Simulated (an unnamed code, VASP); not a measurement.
Mo2W: VASP beside the unnamed code

```xyz
12
Lattice="3.2000 0.0000 0.0000 0.0000 3.2000 0.0000 0.0000 0.0000 19.2000" Properties=species:S:1:pos:R:3 pbc="T T T"
Mo    1.6000    0.0000    3.9999
Mo    0.0000    1.6000   15.2001
Mo    1.6000    0.0000   13.5999
Mo    0.0000    1.6000   12.0000
Mo    1.6000    0.0000   10.4001
Mo    0.0000    1.6000    5.6001
Mo    1.6000    0.0000    7.2000
Mo    0.0000    1.6000    8.7999
W     0.0000    1.6000    2.4000
W     1.6000    0.0000    0.8001
W     0.0000    1.6000   18.3999
W     1.6000    0.0000   16.8000
```

Alike in both runs: task relaxation of cell and atoms; functional PBE; k mesh 5 × 5 × 1; occupations gaussian, width 0.2 eV; no spin polarisation.

|  | VASP | unnamed code |
| --- | --- | --- |
| version | VASP 6.6.1 | unnamed code |
| potentials or method | VASP PAW PBE potentials, release 64 (Mo_sv, W_sv) | scalar-relativistic, plane waves, PAW |
| plane-wave cutoff (eV) | 500 | 420 |
| valence electrons in the cell | 168 | 168 |

The unnamed code gave:

```
gap on the k mesh at the Fermi level, each at its own relaxed structure (eV)  : none
relaxed volume (Å³/atom)                                                      : 15.93
relaxed length of the cell vector where the two differ most in proportion (Å) : 3.177
```

What did VASP give for the same quantities?

gap on the k mesh at the Fermi level, each at its own relaxed structure (eV): none; relaxed volume (Å³/atom): 15.96; relaxed length of the cell vector where the two differ most in proportion (Å): 3.181.

A gap of «none» marks a metal or a gap that the smearing closes.

The k mesh is coarse, so the values compare programs but aren't converged. Neither program's run includes spin-orbit coupling.

Run times:

|  | VASP | unnamed code |
| --- | --- | --- |
| wall time | not given | 87 s |
| run on | 1 core | 1 thread |
| processor | virtual AMD Turin | Intel Xeon at 2.5 GHz (Skylake/Cascade Lake) |
| launch command | `mpirun -np 1 vasp_std > vasp.out` | `dft run input.yaml --threads 1 --pin off --max-ram 2560MiB --backend cpu --events-out ev --progress --plain --runs-dir out` |

Each run was timed once on a shared host, so it is rough. The unnamed code's time covers its whole relaxation, of 6 steps. The unnamed code was a development build. These times show the scale of the cost.
